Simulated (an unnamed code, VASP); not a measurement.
## Si: VASP beside the unnamed code

```
Si
1.0
    -3.10777    3.10777    3.42258
     3.10777   -3.10777    3.42258
     3.10777    3.10777   -3.42258
Si
8
Cartesian
  0.6365 0.6365 0.7009
  -0.6365 2.4713 0.7009
  0.6365 -0.6365 2.7217
  2.4713 0.6365 -0.7009
  2.4713 2.4713 2.7217
  0.6365 3.7442 -0.7009
  -0.6365 0.6365 4.1235
  3.7442 -0.6365 0.7009
```

Alike in both runs: task single point; functional PBEsol; k mesh 10 × 10 × 10; occupations gaussian, width 0.15 eV; no spin polarisation.

```csv
,VASP,unnamed code
version,VASP 6.6.1,unnamed code
potentials or method,"VASP PAW PBE potentials, release 64 (Si)","scalar-relativistic, plane waves, PAW"
plane-wave cutoff (eV),520,420
valence electrons in the cell,32,32
```

```csv
,VASP,unnamed code,unnamed code less VASP
gap on the k mesh at the Fermi level (eV),none,none,-
pressure (GPa),10.7,10.5,-0.15
"traceless stress, the component that is largest in VASP (GPa)",-10.95,-10.94,+0.013
rms of the force components (eV/Å),0.594,0.588,-0.0058
```

VASP's potentials were made for PBE, not for PBEsol, and the unnamed code warns of the same on its side. Atom by atom the forces differ by 0.007 eV/Å (rms over components). A gap of «none» marks a metal or a gap that the smearing closes. The functional is the same, so the differences come from potentials, cutoffs and numerics.

Time and hardware:

- unnamed code: 2.5 s of wall time on 4 threads of an AMD EPYC 9R45 (Zen 5), started by `dft run input.yaml --threads 4 --pin off --max-ram 8192MiB --backend cpu --events-out ev --progress --plain --runs-dir out`.

Each run was timed once on a host shared with other jobs, which can slow it. A time includes anything else that the run computed. The unnamed code was a development build. These times show the scale of the cost.
